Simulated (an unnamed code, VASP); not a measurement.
# Si2Ni in VASP and in the unnamed code

```
Ni Si
1.0
     0.00000    2.65868    2.65868
     2.65868    0.00000    2.65868
     2.65868    2.65868    0.00000
Ni Si
1 2
Cartesian
  0.0000 0.0000 0.0000
  1.3293 1.3293 1.3293
  3.9880 3.9880 3.9880
```

Alike in both runs: task relaxation of cell and atoms; functional PBE; k mesh 11 × 11 × 11; occupations fermi-dirac, width 0.1 eV; no spin polarisation.

```csv
,VASP,unnamed code
version,VASP 6.6.1,unnamed code
potentials or method,"VASP PAW PBE potentials, release 64 (Ni, Si)","PAW with the unnamed code's default frozen-core files, scalar-relativistic"
plane-wave cutoff (eV),600,420
valence electrons in the cell,18,26
```

The unnamed code gave:

| Property | Result |
| --- | --- |
| relaxed volume (Å³/atom) | 13.45 |
| relaxed length of the cell vector where the two differ most in proportion (Å) | 3.850 |

Estimate VASP's values.

relaxed volume (Å³/atom): 13.44; relaxed length of the cell vector where the two differ most in proportion (Å): 3.849.

VASP's potentials hold 18 valence electrons a cell and the unnamed code's 26, so a difference there can come from the potentials and not from the codes.

Run times:

- unnamed code: 11 s of wall time on 2 threads of an Intel Xeon at 2.5 GHz (Skylake/Cascade Lake), started by `dft run input.yaml --threads 2 --pin off --max-ram 5120MiB --backend cpu --events-out ev --progress --plain --runs-dir out`.

Each time is that of a single run on a shared host, so it is rough. The unnamed code's time covers its whole relaxation, of 5 steps. The unnamed code was a development build.
